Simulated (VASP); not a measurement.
Input of a VASP 6.6.1 run:

The input INCAR:

```
SYSTEM = Pt
  ALGO = Normal
  EDIFF = 1E-7
  EDIFFG = -0.005
  ENCUT = 500
  GGA = PE
  GGA_COMPAT = .FALSE.
  IBRION = 2
  ISIF = 3
  ISMEAR = -1
  LASPH = .TRUE.
  LCHARG = .FALSE.
  LREAL = .FALSE.
  LWAVE = .FALSE.
  NELM = 120
  NELMIN = 4
  NSW = 60
  PREC = Accurate
  SIGMA = 0.05
```

The input KPOINTS:

```
k-points
0
G
  16 16 16
  0 0 0
```

Contents of POSCAR:

```
Pt
1.0
   -2.4476802092      2.4476802092      1.3462241151
    2.4476802092     -2.4476802092      1.3462241151
    2.4476802092      2.4476802092     -1.3462241151
Pt
2
Direct
   -0.3750000000     -0.1250000000     -0.2500000000
    0.3750000000      0.1250000000      0.2500000000
```

Potentials or basis: VASP PAW PBE potentials, release 64 (Pt).

Launch:

```console
$ cat potpaw_PBE.64/Pt/POTCAR > POTCAR
$ mpirun -np 1 vasp_std > vasp.out
```

(1) What does it give for the band gap on the k mesh?

(2) Estimate the relaxed volume.

(3) What does it give for the relaxed cell?

(4) Predict the space group after relaxing (to 0.1 Å).

Answers

(1) zero (bands 10 and 11 overlap by 1.60 eV).

(2) 17.12 Å³/atom.

(3) a = 3.804 Å, b = 3.804 Å, c = 3.804 Å, α = 97.28°, β = 97.28°, γ = 138.28°.

(4) I4_1/amd (No. 141).

Caveat: spin-orbit coupling is left out, which moves the levels of the heavy elements.

The PBE cell relaxation behind this (2 atoms in its input) needed 8.4 min of wall time on one MPI rank of virtual AMD Turin. The host was shared with other jobs.
